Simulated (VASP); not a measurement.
Write the native input for VASP 6.6.1 that does the following.

* Task: single point
* Functional: r2SCAN
* Dispersion: rVV10
* Potentials or basis: VASP PAW PBE potentials, release 64 (Al, N)
* Cutoff: 660 eV
* k mesh: 10 × 10 × 10
* Occupations: gaussian, width 0.02 eV
* Spin: no spin polarisation
* Dipole correction: no
* Further INCAR settings: ALGO = Normal; EDIFF = 1e-06; NBANDS = 11

AlN:

```
Al N
1.0
     0.00000    2.18219    2.18219
     2.18219    0.00000    2.18219
     2.18219    2.18219    0.00000
Al N
1 1
Direct
  0.00000 0.00000 0.00000
  0.25000 0.25000 0.25000
```

One way to write it, as run:

POSCAR

```
AlN
1.0
    0.0000000000      2.1821857011      2.1821857011
    2.1821857011      0.0000000000      2.1821857011
    2.1821857011      2.1821857011      0.0000000000
Al N
1 1
Direct
    0.0000000000      0.0000000000      0.0000000000
    0.2500000000      0.2500000000      0.2500000000
```

INCAR.step1

```
SYSTEM = AlN
PREC     = Accurate       ! precision mode
ENCUT    = 660            ! plane-wave cutoff, eV
ISMEAR   = 0              ! smearing method
SIGMA    = 0.02           ! smearing width, eV
LREAL    = .False.        ! projectors in reciprocal space
LASPH    = .True.         ! aspherical terms in the spheres
NELM     = 120            ! most SCF steps
NBANDS   = 11             ! bands
GGA      = PE             ! functional
ALGO     = Normal         ! electronic algorithm
EDIFF    = 1E-5           ! SCF threshold, eV
LWAVE    = .True.         ! write WAVECAR
LCHARG   = .False.        ! write CHGCAR
GGA_COMPAT= .False.
```

INCAR.step2

```
SYSTEM = AlN
PREC     = Accurate       ! precision mode
ENCUT    = 660            ! plane-wave cutoff, eV
EDIFF    = 1E-6           ! SCF threshold, eV
ISMEAR   = 0              ! smearing method
SIGMA    = 0.02           ! smearing width, eV
LREAL    = .False.        ! projectors in reciprocal space
LASPH    = .True.         ! aspherical terms in the spheres
NELM     = 120            ! most SCF steps
ALGO     = Normal         ! electronic algorithm
ISIF     = 2              ! what is computed and relaxed
LWAVE    = .False.        ! write WAVECAR
LCHARG   = .False.        ! write CHGCAR
METAGGA  = R2SCAN         ! meta-GGA
LMIXTAU  = .True.       
LUSE_VDW = .True.       
IVDW_NL  = 2            
BPARAM   = 11.95        
CPARAM   = 0.0093       
NBANDS   = 11             ! bands
ISTART   = 1            
GGA_COMPAT= .False.
```

KPOINTS

```
Automatic mesh
0
Gamma
  10 10 10
  0 0 0
```

Potentials or basis: VASP PAW PBE potentials, release 64 (Al, N).

Launch:

```bash
$ cat potpaw_PBE.64/Al/POTCAR potpaw_PBE.64/N/POTCAR > POTCAR
$ cp INCAR.step1 INCAR
$ mpirun -np 1 vasp_std > vasp.out
$ cp INCAR.step2 INCAR
$ mpirun -np 1 vasp_std > vasp.out
```

It gave:

The pressure is -0.3 GPa and the band gap on the k mesh is 3.89 eV (least direct gap 4.88 eV).

Caveat: the PAW data sets were made with another functional, which shifts forces and pressure a little.

Wall time 2.2 min on 1 thread of Intel Xeon 8481C, with other jobs on the host, peak memory 0.26 GiB.
